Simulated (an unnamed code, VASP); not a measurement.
## Two plane-wave programs on Si

```
CELL_PARAMETERS angstrom
5.09850 0.00000 0.00000
0.00000 5.09850 0.00000
0.00000 0.00000 3.27564
ATOMIC_POSITIONS crystal
Si 0.50000 0.76469 0.50000
Si 0.76469 0.50000 0.00000
Si 0.23531 0.50000 0.00000
Si 0.50000 0.23531 0.50000
```

Alike in both runs: functional PBE; k mesh 10 × 10 × 14; occupations gaussian, width 0.1 eV; no spin polarisation.

The unnamed code relaxed the structure, and its values are those at the end. VASP's run is a single point on that final structure, the one shown.

|  | VASP | unnamed code |
| --- | --- | --- |
| version | VASP 6.6.1 | unnamed code |
| potentials or method | VASP PAW PBE potentials, release 64 (Si) | scalar-relativistic, plane waves, PAW |
| plane-wave cutoff (eV) | 520 | 420 |
| valence electrons in the cell | 16 | 16 |

```tsv
	VASP	unnamed code	unnamed code less VASP
gap on the k mesh at the Fermi level (eV)	none	none	-
pressure (GPa)	-0.1	0.0	+0.06
rms of the force components (eV/Å)	0.003	0.003	-0.0009
```

A gap of «none» marks a metal or a gap that the smearing closes.

Cost of the runs:

|  | unnamed code | VASP |
| --- | --- | --- |
| wall time | 50 s | not given |
| run on | 1 thread | 1 core |
| processor | AMD EPYC 7R43 (Zen 3) | Intel Xeon Platinum 8488C (Sapphire Rapids) |
| launch command | `dft run input.yaml --threads 1 --pin off --max-ram 2560MiB --backend cpu --events-out ev --progress --plain --runs-dir out` | `mpirun -np 1 vasp_std > vasp.out` |

Each run was timed once on a host shared with other jobs, which can slow it. The unnamed code's time covers its whole relaxation, of 6 steps. The unnamed code was a development build.
